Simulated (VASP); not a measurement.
A run of VASP 6.6.1 is set up as follows.

INCAR

```
PREC = Accurate ; ENCUT = 500
EDIFF = 1E-6 ; ISMEAR = 0
SIGMA = 0.01 ; LREAL = False
LASPH = True ; NELM = 120
ALGO = Normal ; ISIF = 2
LWAVE = False ; LCHARG = False
GGA = CA ; NBANDS = 24
GGA_COMPAT = False
```

The input KPOINTS:

```
Automatic mesh
0
Gamma
  8 8 6
```

Contents of POSCAR:

```
Sr2TeS
1.0
    4.5333613764      0.0000000000      0.0000000000
    0.0000000000      4.5333613764      0.0000000000
    0.0000000000      0.0000000000      6.4137235356
S Sr Te
1 2 1
Direct
    0.0000000000      0.0000000000      0.0000000000
    0.0000000000      0.0000000000      0.5000000000
    0.5000000000      0.5000000000      0.0000000000
    0.5000000000      0.5000000000      0.5000000000
```

Potentials or basis: VASP PAW LDA potentials, release 64 (S, Sr_sv, Te).

The run is started by

```bash
$ cat potpaw_LDA.64/S/POTCAR potpaw_LDA.64/Sr_sv/POTCAR potpaw_LDA.64/Te/POTCAR > POTCAR
$ mpirun -np 1 vasp_std > vasp.out
```

(1) Predict the band gap on the k mesh.

(2) What does it give for the pressure?

Results:

(1) 1.80 eV.

(2) -2.8 GPa.

Caveat: spin-orbit coupling is left out, which moves the levels of the heavy elements.

Run time: the LDA single point behind this (4 atoms in its input) took 4.3 min on one MPI rank of Intel Xeon 8259CL. The host was shared, so the time is rough.
